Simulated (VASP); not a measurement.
# Y (I4/mmm) in VASP: further runs

Runs on Y. Level: PBEsol. Tasks: single point.

All numbers are computed with VASP 6.6.1; they aren't measurements. Logs are shortened: lines on timing, memory, paths and dates and some standing lists are left out, and cuts for length are marked.

**1. The cell of the first run**

It takes space group I4/mmm (No. 139, tetragonal). The conventional cell has a = 3.514 Å, b = 3.514 Å, c = 5.715 Å, α = 90.00°, β = 90.00°, γ = 90.00°. Within 4.6 Å of Y (site symmetry 4/mmm) lie 12 Y at 3.51 to 3.79 Å.

**2. Single point, PBEsol (strain +0.1500 x Voigt [0, 0, 1, 0, 0, 0])**

The input, INCAR:

```
ALGO = Fast
EDIFF = 1E-6
ENCUT = 520
GGA = PS
ISIF = 2
ISMEAR = 0
LASPH = T
LCHARG = F
LREAL = F
LWAVE = F
NBANDS = 12
NELM = 60
PREC = Accurate
SIGMA = 0.15
```

The input, KPOINTS:

```
k-points
0
Gamma
  16 16 16
```

The input, POSCAR:

```
Y
1.0
    0.0000000000      2.4850000000      2.8577500000
    2.4850000000      0.0000000000      2.8577500000
    2.4850000000      2.4850000000      0.0000000000
Y
1
Direct
    0.0000000000      0.0000000000      0.0000000000
```

Potentials or basis: VASP PAW PBE potentials, release 64 (Y_sv).

Run with:

```console
$ cat potpaw_PBE.64/Y_sv/POTCAR > POTCAR
$ mpirun -np 1 vasp_std > vasp.out
```

OUTCAR:

```text
EDIFF = 1E-6
   ENCUT = 520
   GGA = PS
   ISIF = 2
   ISMEAR = 0
   LASPH = T
   LREAL = F
   NELM = 60
   PREC = Accurate

 ion  position               nearest neighbor table
   1  0.000  0.000  0.000-

  LATTYP: Found a body centered tetragonal cell.
 ALAT       =     3.5143207025
 C/A-ratio  =     1.6263455967

  Lattice vectors:

 A1 = (  -2.4850000000,   0.0000000000,   2.8577500000)
 A2 = (   2.4850000000,   0.0000000000,   2.8577500000)
 A3 = (   0.0000000000,   2.4850000000,  -2.8577500000)

Analysis of symmetry for initial positions (statically):
=====================================================================
 Subroutine PRICEL returns:
 Original cell was already a primitive cell.

 Routine SETGRP: Setting up the symmetry group for a
 body centered tetragonal supercell.

 Subroutine GETGRP returns: Found 16 space group operations
 (whereof 16 operations were pure point group operations)
 out of a pool of 16 trial point group operations.

The static configuration has the point symmetry D_4h.

Analysis of symmetry for dynamics (positions and initial velocities):
=====================================================================
 Subroutine PRICEL returns:
 Original cell was already a primitive cell.

 Routine SETGRP: Setting up the symmetry group for a
 body centered tetragonal supercell.

 Subroutine GETGRP returns: Found 16 space group operations
 (whereof 16 operations were pure point group operations)
 out of a pool of 16 trial point group operations.

The dynamic configuration has the point symmetry D_4h.

 Subroutine INISYM returns: Found 16 space group operations
 (whereof 16 operations are pure point group operations),
 and found     1 'primitive' translations

----------------------------------------------------------------------------------------

                                     Primitive cell

  volume of cell :      35.2945

  direct lattice vectors                    reciprocal lattice vectors
     0.000000000  2.485000000  2.857750000    -0.201207243  0.201207243  0.174962820
     2.485000000  0.000000000  2.857750000     0.201207243 -0.201207243  0.174962820
     2.485000000  2.485000000  0.000000000     0.201207243  0.201207243 -0.174962820

  length of vectors
     3.787078038  3.787078038  3.514320702     0.334036971  0.334036971  0.334036971

  position of ions in fractional coordinates (direct lattice)
     0.000000000  0.000000000  0.000000000

  ion indices of the primitive-cell ions
[... 82 lines left out ...]
   POTIM  = 0.5000    time-step for ionic-motion
   TEBEG  =    0.0;   TEEND  =   0.0 temperature during run
   PSTRESS=    0.0 pullay stress
   NELECT =      11.0000    total number of electrons
   NUPDOWN=      -1.0000    fix difference up-down
   EMIN   =  10.00;   EMAX   =-10.00  energy-range for DOS
   EFERMI =   0.00;   METHOD = LEGACY
   ISMEAR =     0;   SIGMA  =   0.15  broadening in eV -4-tet -1-fermi 0-gaus
   EFERMI_NEDOS =   21; number of points for ismear=-14 and -15
   IALGO  =     68    algorithm
   IMIX   =      4    mixing-type and parameters
     AMIX     =   0.40;   BMIX     =  1.00
     AMIX_MAG =   1.60;   BMIX_MAG =  1.00
  volume/ion in A,a.u.               =      35.29       238.18
  Fermi-wavevector in a.u.,A,eV,Ry     =   1.109950  2.097501 16.762226  1.231989
  Thomas-Fermi vector in A             =   2.246496
   LORBIT       =      0    0 simple, 1 ext, 2 COOP (PROOUT), +10 PAW based schemes
   GGA     = PS    functional components
   LHFCALC =     F    Hartree Fock is set to
   AEXX    =    0.0000 exact exchange contribution
   IVDW    =     0    specifies the selected vdW correction
   LEPSILON=     F    determine dielectric tensor
   LRPA    =     F    only Hartree local field effects (RPA)
 non-spin polarized calculation
 RMM-DIIS sequential band-by-band and
 Gauss-broadening in eV      SIGMA  =   0.15
  energy-cutoff  :      520.00
  volume of cell :       35.29
 maximum number of plane-waves:       976
   NGX = 15   NGY = 15   NGZ = 13

 number of electron      11.0000000 magnetization

 Free energy of the ion-electron system (eV)
  ---------------------------------------------------
  ext. energy  EPLUGINS =         0.00000000
  ---------------------------------------------------
  free energy    TOTEN  =        -6.69606549 eV

  energy without entropy =       -6.67346002  energy(sigma->0) =       -6.68476275

 E-fermi :   2.6037     XC(G=0):  -9.2547

 val. band max:        2.6012512456   @ k =   0.5000   0.2500   0.0625
 cond. band min:       2.6064679518   @ k =  -0.3125   0.1875   0.0000
 fundamental gap:      0.0052167062
 Fermi energy:         2.6036601091

 k-point     1 :       0.0000    0.0000    0.0000
  band No.  band energies     occupation
      1     -40.2299      2.00000
      2     -19.9957      2.00000
      3     -19.9848      2.00000
      4     -19.9848      2.00000
      5      -2.0258      2.00000
      6       3.5955      0.00000
      7       4.7375      0.00000
      8       4.7375      0.00000
      9       5.1780      0.00000
     10       6.7917      0.00000
     11      11.5563      0.00000
     12      13.0049      0.00000
[... 331 lines left out ...]
 k-point    24 :      -0.0625    0.0625    0.0000
  band No.  band energies     occupation
      1     -40.2243      2.00000
      2     -20.0430      2.00000
      3     -20.0039      2.00000
      4     -19.9838      2.00000
      5      -1.7658      2.00000
      6       3.7524      0.00000
      7       4.3368      0.00000
      8       4.8482      0.00000
      9       5.2874      0.00000
     10       6.4949      0.00000
     11      12.0952      0.00000
     12      13.3602      0.00000

 [... further k-points ...]

------------------------ aborting loop because EDIFF is reached ----------------------------------------

  FORCE on cell =-STRESS in cart. coord.  units (eV):
  Direction    XX          YY          ZZ          XY          YZ          ZX
  --------------------------------------------------------------------------------------
  -------------------------------------------------------------------------------------
  Total       -0.6983804     -0.6983804     -1.6348075      0.0000000      0.0000000      0.0000000
  in kB      -31.7026527    -31.7026527    -74.2113275      0.0000000      0.0000000      0.0000000
  external PRESSURE =     -45.8722110 kB  Pullay stress =       0.0000000 kB

 VOLUME and BASIS-vectors are now :
 -----------------------------------------------------------------------------
  energy-cutoff  :      520.00
  volume of cell :       35.29
      direct lattice vectors                 reciprocal lattice vectors
     0.000000000  2.485000000  2.857750000    -0.201207243  0.201207243  0.174962820
     2.485000000  0.000000000  2.857750000     0.201207243 -0.201207243  0.174962820
     2.485000000  2.485000000  0.000000000     0.201207243  0.201207243 -0.174962820

 POSITION                                       TOTAL-FORCE (eV/Angst)
 -----------------------------------------------------------------------------------
      0.00000      0.00000      0.00000         0.000000     -0.000000      0.000000
 -----------------------------------------------------------------------------------
    total drift:                               -0.000000     -0.000000     -0.000000

  FREE ENERGIE OF THE ION-ELECTRON SYSTEM (eV)
  ---------------------------------------------------
  free  energy   TOTEN  =        -6.6960654881 eV

  energy  without entropy=       -6.6734600215  energy(sigma->0) =       -6.68476275
```

OSZICAR:

```text
N       E                     dE             d eps       ncg     rms          rms(c)
DAV:   1     0.236357911579E+02    0.23636E+02   -0.54608E+03  8392   0.817E+02
DAV:   2    -0.566755070239E+01   -0.29303E+02   -0.28541E+02 10192   0.162E+02
DAV:   3    -0.693642464153E+01   -0.12689E+01   -0.12467E+01 12036   0.215E+01
DAV:   4    -0.697031838499E+01   -0.33894E-01   -0.33857E-01  9536   0.336E+00
DAV:   5    -0.697100050179E+01   -0.68212E-03   -0.68206E-03 10916   0.381E-01    0.219E+01
RMM:   6    -0.674681230734E+01    0.22419E+00   -0.18446E-01  9302   0.254E+00    0.130E+01
RMM:   7    -0.669794456822E+01    0.48868E-01   -0.37301E-01 10996   0.364E+00    0.130E+00
RMM:   8    -0.669698053911E+01    0.96403E-03   -0.58575E-02  9991   0.160E+00    0.949E-01
RMM:   9    -0.669623181579E+01    0.74872E-03   -0.13509E-02 11989   0.624E-01    0.306E-01
RMM:  10    -0.669765048053E+01   -0.14187E-02   -0.43463E-03 12001   0.390E-01    0.726E-01
RMM:  11    -0.669608318321E+01    0.15673E-02   -0.20182E-03 10349   0.413E-01    0.127E-01
RMM:  12    -0.669606052107E+01    0.22662E-04   -0.40589E-04 11697   0.181E-01    0.836E-02
RMM:  13    -0.669605985250E+01    0.66857E-06   -0.14833E-04 12201   0.839E-02    0.175E-02
RMM:  14    -0.669606748732E+01   -0.76348E-05   -0.51328E-05 12418   0.442E-02    0.197E-02
RMM:  15    -0.669606632876E+01    0.11586E-05   -0.69964E-06 10040   0.150E-02    0.868E-03
RMM:  16    -0.669606548808E+01    0.84068E-06   -0.30075E-06  8827   0.124E-02
   1 F= -.66960655E+01 E0= -.66847628E+01  d E =-.226055E-01
```

stdout:

```text
POSCAR found type information on POSCAR Y
 POSCAR found :  1 types and       1 ions
 scaLAPACK will be used
 -----------------------------------------------------------------------------
|                                                                             |
|                                                                             |
|     You enforced a specific xc type in the INCAR file but a different       |
|     I HOPE YOU KNOW WHAT YOU ARE DOING!                                     |
|                                                                             |
 -----------------------------------------------------------------------------

 LDA part: xc-table for (Slater+PW92), standard interpolation
 POSCAR, INCAR and KPOINTS ok, starting setup
 FFT: planning ... GRIDC
 FFT: planning ... GRID_SOFT
 FFT: planning ... GRID
 WAVECAR not read
 entering main loop
WARNING in EDDRMM: call to ZHEGV failed, returncode =   6  3      6
WARNING in EDDRMM: call to ZHEGV failed, returncode =   8  4     10
```

Wall time 2.8 min (1 thread of Intel Xeon 8481C, shared host); peak memory 0.3 GiB.

What came out:

- Free energy: -6.6961 eV
- Pressure: -4.6 GPa
- Band gap on the k mesh: zero (an odd number of electrons rules out a gap without spin polarisation)

Levels at points of the mesh, in eV from the Fermi level:
```tsv
k point	band 2	band 3	band 4	band 5	band 6	band 7	band 8	band 9
(0.00, 0.00, 0.00)	-22.60	-22.59	-22.59	-4.63	0.99	2.13	2.13	2.57
(0.50, 0.00, 0.00)	-23.05	-22.69	-22.60	-1.87	0.46	0.98	2.12	4.54
(0.50, 0.50, 0.00)	-22.96	-22.68	-22.68	-1.78	-0.60	0.82	4.93	5.10
(0.50, 0.00, 0.50)	-23.03	-22.87	-22.70	-1.52	-0.72	2.34	4.48	4.49
```

Caveat: the cell differs from its parent crystal (strain +0.1500 x Voigt [0, 0, 1, 0, 0, 0]); the cell stands under tension; the PAW data sets were made with another functional, which shifts forces and pressure a little.

(Continued in part 2 of 3.)
